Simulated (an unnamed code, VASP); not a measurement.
## MoSeS in VASP and in the unnamed code

Contents of INCAR:

```
  ALGO = Normal
  DIPOL = 0.5 0.5 0.580
  EDIFF = 1E-6
  ENCUT = 400
  GGA = PS
  GGA_COMPAT = F
  IDIPOL = 3
  ISIF = 2
  ISMEAR = 0
  IVDW = 13
  LASPH = T
  LCHARG = F
  LDIPOL = T
  LREAL = F
  LWAVE = F
  NBANDS = 49
  NELM = 120
  NELMDL = -8
  PREC = Accurate
  SIGMA = 0.04
```

File KPOINTS:

```
k-points
0
Gamma
  9 9 1
```

The input POSCAR:

```
MoSeS
1.0
    0.0000000000      5.5173199392      0.0000000000
   -4.7781392282     -2.7586599696      0.0000000000
    0.0000000000      0.0000000000     32.3366439943
S Mo Se
3 3 3
Direct
    0.5000000000      0.0000000000      0.5289741904
    0.1666666667      0.3333333333      0.5273234094
    0.8333333333      0.6666666667      0.5336785931
    0.8325118994      0.3305692881      0.5788489972
    0.4980573887      0.6674881006      0.5788489972
    0.1694307119      0.0019426113      0.5788489972
    0.5000000000      0.0000000000      0.6316850755
    0.1666666667      0.3333333333      0.6314659518
    0.8333333333      0.6666666667      0.6311744726
```

Input for the unnamed code:

```yaml
crystal:
  lattice:
    - [0.0, 5.5173199392, 0.0]
    - [-4.7781392282, -2.7586599696, 0.0]
    - [0.0, 0.0, 32.3366439943]
  atoms:
    - { symbol: S, position: [0.5, 0.0, 0.5289741904] }
    - { symbol: S, position: [0.1666666667, 0.3333333333, 0.5273234094] }
    - { symbol: S, position: [0.8333333333, 0.6666666667, 0.5336785931] }
    - { symbol: Mo, position: [0.8325118994, 0.3305692881, 0.5788489972] }
    - { symbol: Mo, position: [0.4980573887, 0.6674881006, 0.5788489972] }
    - { symbol: Mo, position: [0.1694307119, 0.0019426113, 0.5788489972] }
    - { symbol: Se, position: [0.5, 0.0, 0.6316850755] }
    - { symbol: Se, position: [0.1666666667, 0.3333333333, 0.6314659518] }
    - { symbol: Se, position: [0.8333333333, 0.6666666667, 0.6311744726] }
basis:
  ecutwfc: 420
kpoints:
  mp_grid: { grid: [9, 9, 1] }
hamiltonian:
  xc: pbesol
  dispersion: d4
  pseudopotentials: { kind: paw, paw: { folder: soft_1 } }
scf:
  occupations: { method: gaussian, width: 0.04 }
  n_extra_bands: 9
  max_iter: 160
output:
  forces: true
  eigenvalues: true
efield:
  axis: 3
  dipole_correction: true
```

Alike in both runs: task single point; functional PBEsol; dispersion D4; k mesh 9 × 9 × 1; occupations gaussian, width 0.04 eV; no spin polarisation.

|  | VASP | unnamed code |
| --- | --- | --- |
| version | VASP 6.6.1 | unnamed code |
| potentials or method | VASP PAW PBE potentials, release 64 (S, Mo_sv, Se), cutoff 400 eV | scalar-relativistic, plane waves, PAW |
| valence electrons in the cell | 78 | 108 |

|  | VASP | unnamed code | unnamed code less VASP |
| --- | --- | --- | --- |
| gap on the k mesh at the Fermi level (eV) | 1.67 | 1.66 | -0.003 |
| least direct gap on the mesh (eV) | 1.79 | 1.79 | -0.002 |
| rms of the force components (eV/Å) | 0.499 | 0.494 | -0.0053 |

VASP's potentials were made for PBE, not for PBEsol, and the unnamed code warns of the same on its side. Atom by atom the forces differ by 0.022 eV/Å (rms over components). VASP's potentials hold 78 valence electrons a cell and the unnamed code's 108, so a difference there can come from the potentials and not from the codes.

How long it took:

- unnamed code: 61 s of wall time on 4 threads of an Intel Xeon at 2.5 GHz (Skylake/Cascade Lake), started by `dft run input.yaml --threads 4 --pin off --max-ram 12288MiB --backend cpu --events-out ev --progress --plain --runs-dir out`.

Each run was timed once on a host shared with other jobs, which can slow it. A run may also have computed things that aren't shown. The unnamed code was a development build.
